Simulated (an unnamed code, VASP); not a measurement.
One calculation of TiO2, two programs

The input INCAR:

```
SYSTEM = TiO2
ALGO     = Normal         ! electronic algorithm
DIPOL    = 0.5 0.5 0.500
EDIFF    = 1E-6           ! SCF threshold, eV
EDIFFG   = -0.02          ! ionic threshold
ENCUT    = 520            ! plane-wave cutoff, eV
GGA      = PS             ! functional
IBRION   = 2              ! ionic algorithm
IDIPOL   = 3            
ISIF     = 2              ! what is computed and relaxed
ISMEAR   = 0              ! smearing method
KPAR     = 4            
LASPH    = .True.         ! aspherical terms in the spheres
LCHARG   = .False.        ! write CHGCAR
LDIPOL   = .True.       
LREAL    = Auto         
LWAVE    = .False.        ! write WAVECAR
NELM     = 100            ! most SCF steps
NSW      = 80             ! ionic steps
PREC     = Accurate       ! precision mode
SIGMA    = 0.05           ! smearing width, eV
```

Contents of KPOINTS:

```
k-points
0
Gamma
  7 7 1
  0 0 0
```

POSCAR

```
TiO2
1.0
    3.7706690482      0.0000000000      0.0000000000
    0.0000000000      3.7706690482      0.0000000000
    0.0000000000      0.0000000000     30.1286567224
O Ti
14 7
Direct
    0.0000000000      0.0000000000      0.2489324389
    0.5000000000      0.5000000000      0.2757890536
    0.5000000000      0.0000000000      0.3281455235
    0.0000000000      0.5000000000      0.3550021382
    0.5000000000      0.5000000000      0.4073586081
    0.0000000000      0.0000000000      0.4342152228
    0.0000000000      0.5000000000      0.4865716926
    0.5000000000      0.0000000000      0.5134283074
    0.0000000000      0.0000000000      0.5657847772
    0.5000000000      0.5000000000      0.5926413919
    0.5000000000      0.0000000000      0.6449978618
    0.0000000000      0.5000000000      0.6718544765
    0.5000000000      0.5000000000      0.7242109464
    0.0000000000      0.0000000000      0.7510675611
    0.5000000000      0.0000000000      0.2623607463
    0.5000000000      0.5000000000      0.3415738309
    0.0000000000      0.5000000000      0.4207869154
    0.0000000000      0.0000000000      0.5000000000
    0.5000000000      0.0000000000      0.5792130846
    0.5000000000      0.5000000000      0.6584261691
    0.0000000000      0.5000000000      0.7376392537
```

Input for the unnamed code:

```yaml
crystal:
  lattice:
    - [3.7706690482, 0.0, 0.0]
    - [0.0, 3.7706690482, 0.0]
    - [0.0, 0.0, 30.1286567224]
  atoms:
    - { symbol: O, position: [0.0, 0.0, 0.2489324389] }
    - { symbol: Ti, position: [0.5, 0.0, 0.2623607463] }
    - { symbol: O, position: [0.5, 0.5, 0.2757890536] }
    - { symbol: O, position: [0.5, 0.0, 0.3281455235] }
    - { symbol: Ti, position: [0.5, 0.5, 0.3415738309] }
    - { symbol: O, position: [0.0, 0.5, 0.3550021382] }
    - { symbol: O, position: [0.5, 0.5, 0.4073586081] }
    - { symbol: Ti, position: [0.0, 0.5, 0.4207869154] }
    - { symbol: O, position: [0.0, 0.0, 0.4342152228] }
    - { symbol: O, position: [0.0, 0.5, 0.4865716926] }
    - { symbol: Ti, position: [0.0, 0.0, 0.5] }
    - { symbol: O, position: [0.5, 0.0, 0.5134283074] }
    - { symbol: O, position: [0.0, 0.0, 0.5657847772] }
    - { symbol: Ti, position: [0.5, 0.0, 0.5792130846] }
    - { symbol: O, position: [0.5, 0.5, 0.5926413919] }
    - { symbol: O, position: [0.5, 0.0, 0.6449978618] }
    - { symbol: Ti, position: [0.5, 0.5, 0.6584261691] }
    - { symbol: O, position: [0.0, 0.5, 0.6718544765] }
    - { symbol: O, position: [0.5, 0.5, 0.7242109464] }
    - { symbol: Ti, position: [0.0, 0.5, 0.7376392537] }
    - { symbol: O, position: [0.0, 0.0, 0.7510675611] }
basis:
  ecutwfc: 420
kpoints:
  mp_grid: { grid: [7, 7, 1] }
hamiltonian:
  xc: pbesol
scf:
  occupations: { method: gaussian, width: 0.05 }
output:
  forces: true
  eigenvalues: true
  write_density: true
  write_potential: true
  elf: true
  volumetric_format: npy
relax:
  adjacent_minimum: "off"
  f_tol: 0.02
  max_steps: 60
efield:
  axis: 3
  dipole_correction: true
  ramp_width: 0.04
```

Alike in both runs: task relaxation of the atoms; functional PBEsol; k mesh 7 × 7 × 1; occupations gaussian, width 0.05 eV; no spin polarisation.

|  | VASP | unnamed code |
| --- | --- | --- |
| version | VASP 6.6.1 | unnamed code |
| potentials or method | VASP PAW PBE potentials, release 64 (O, Ti_sv) | scalar-relativistic, plane waves, PAW |
| plane-wave cutoff (eV) | 520 | 420 |
| valence electrons in the cell | 168 | 168 |

VASP gave:

| Quantity | Value |
| --- | --- |
| gap on the k mesh at the Fermi level, each at its own relaxed structure (eV) | 1.41 |

Q: What did the unnamed code give for the same quantities?

A: gap on the k mesh at the Fermi level, each at its own relaxed structure (eV): 1.43.

VASP's potentials were made for PBE, not for PBEsol. The unnamed code's warnings: xc potential rough in thin density.

Run times:

|  | unnamed code | VASP |
| --- | --- | --- |
| wall time | 261 s | not given |
| run on | 2 threads | 4 cores (one MPI rank each) |
| processor | Intel Xeon Platinum 8259CL (Skylake/Cascade Lake) | Intel Xeon Platinum 8488C (Sapphire Rapids) |
| launch command | `dft run input.yaml --threads 2 --pin off --max-ram 5120MiB --backend cpu --events-out ev --progress --plain --runs-dir out` | `mpirun -np 4 vasp_std > vasp.out` |

Each time is that of a single run on a host shared with other jobs, which can slow it. The unnamed code's time covers its whole relaxation, of 4 steps. The unnamed code was a development build.
